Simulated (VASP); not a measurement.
Here is a VASP 6.6.1 calculation.

INCAR

```
ALGO = Normal ; EDIFF = 1E-6
ENCUT = 600 ; GGA = PS
GGA_COMPAT = False ; ISIF = 2
ISMEAR = 0 ; LASPH = True
LCHARG = False ; LREAL = False
LWAVE = False ; NBANDS = 7
NELM = 120 ; PREC = Accurate
SIGMA = 0.1
```

Contents of KPOINTS:

```
k-points
0
Gamma
  14 14 14
```

The input POSCAR:

```
Mg
1.0
    3.1765254337      0.0000000000      0.0000000000
    0.0000000000      3.1765254337      0.0000000000
    0.0000000000      0.0000000000      3.1765254337
Mg
1
Direct
    0.0000000000      0.0000000000      0.0000000000
```

Potentials or basis: VASP PAW PBE potentials, release 64 (Mg).

Command:

```console
$ cat potpaw_PBE.64/Mg/POTCAR > POTCAR
$ mpirun -np 1 vasp_std > vasp.out
```

Question: Estimate the pressure.

Answer: -3.0 GPa.

Question: What does it give for the band gap on the k mesh?

Answer: Zero (bands 1 and 2 overlap by 5.59 eV).

Caveat: the cell differs from its parent crystal (Ba replaced by Mg, lengths x 0.793, strained); the PAW data sets were made with another functional, which shifts forces and pressure a little.

Timing: the PBEsol single point behind this took 17 s of wall time on one MPI rank of Intel Xeon 8481C. The host was shared with other jobs.
